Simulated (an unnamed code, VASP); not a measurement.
One calculation of PbSe2, two programs

File POSCAR:

```
PbSe2
1.0
    6.6229628169      0.0000000000      0.0000000000
    0.0000000000      6.6229628169      0.0000000000
    0.0000000000      0.0000000000      4.2362705455
Pb Se
2 4
Direct
    0.0000000000      0.0000000000      0.0000000000
    0.5000000000      0.5000000000      0.5000000000
    0.3034964799      0.3034964799      0.0000000000
    0.1965035201      0.8034964799      0.5000000000
    0.8034964799      0.1965035201      0.5000000000
    0.6965035201      0.6965035201      0.0000000000
```

The input INCAR.step1:

```
ALGO = Normal
EDIFF = 1E-5
ENCUT = 550
GGA = PE
GGA_COMPAT = False
ISMEAR = -1
LASPH = True
LCHARG = False
LREAL = False
LWAVE = True
NBANDS = 35
NELM = 120
PREC = Accurate
SIGMA = 0.02
```

The input INCAR.step2:

```
ALGO = Normal
EDIFF = 1E-6
ENCUT = 550
GGA_COMPAT = False
ISIF = 2
ISMEAR = -1
ISTART = 1
LASPH = True
LCHARG = True
LELF = True
LMIXTAU = True
LREAL = False
LVHAR = True
LWAVE = False
METAGGA = R2SCAN
NBANDS = 35
NELM = 120
PREC = Accurate
SIGMA = 0.02
```

KPOINTS

```
k-points
0
Gamma
  4 4 6
```

Input for the unnamed code:

```yaml
crystal:
  lattice:
    - [6.6229628169, 0.0, 0.0]
    - [0.0, 6.6229628169, 0.0]
    - [0.0, 0.0, 4.2362705455]
  atoms:
    - { symbol: Pb, position: [0.0, 0.0, 0.0] }
    - { symbol: Pb, position: [0.5, 0.5, 0.5] }
    - { symbol: Se, position: [0.3034964799, 0.3034964799, 0.0] }
    - { symbol: Se, position: [0.1965035201, 0.8034964799, 0.5] }
    - { symbol: Se, position: [0.8034964799, 0.1965035201, 0.5] }
    - { symbol: Se, position: [0.6965035201, 0.6965035201, 0.0] }
kpoints:
  mp_grid: { grid: [4, 4, 6] }
  band_path:
    path:
      - [0.0, 0.0, 0.0]
      - [0.0, 0.5, 0.0]
      - [0.5, 0.5, 0.0]
      - [0.0, 0.0, 0.5]
      - [0.0, 0.5, 0.5]
      - [0.5, 0.5, 0.5]
      - [0.0, 0.0, 0.25]
      - [0.25, 0.25, 0.0]
    npoints: 1
hamiltonian:
  xc: r2scan
scf:
  occupations: { method: fermi_dirac, width: 0.02 }
  n_extra_bands: 5
output:
  forces: true
  stress: true
  eigenvalues: true
```

Alike in both runs: task single point; functional r2SCAN; k mesh 4 × 4 × 6; occupations fermi-dirac, width 0.02 eV; no spin polarisation.

```csv
,VASP,unnamed code
version,VASP 6.6.1,unnamed code
potentials or method,"VASP PAW PBE potentials, release 64 (Pb_d, Se)","plane waves, PAW"
plane-wave cutoff (eV),550,500
valence electrons in the cell,52,92
```

The unnamed code gave:

```
pressure (GPa) : 0.0
```

**Question.** Which values does VASP return?

**Answer.** Pressure (GPa): 0.1.

VASP's potentials were made for PBE, not for r2SCAN. With one functional, cell and mesh, what is left measures potentials, basis and numerics. VASP's potentials hold 52 valence electrons a cell and the unnamed code's 92, so a difference there can come from the potentials and not from the codes.

Neither program's run includes spin-orbit coupling.

How long it took:

|  | unnamed code | VASP |
| --- | --- | --- |
| wall time | 20 s | not given |
| run on | 2 threads | 1 core |
| processor | Arm Neoverse V1 | virtual AMD Turin |
| launch command | `dft run input.yaml --threads 2 --pin off --max-ram 3686MiB --backend cpu --events-out ev --progress --plain --runs-dir out` | `mpirun -np 1 vasp_std > vasp.out` |

Each time is that of a single run on a host shared with other jobs, which can slow it. A time includes anything else that the run computed. The unnamed code was a development build. These times show the scale of the cost.
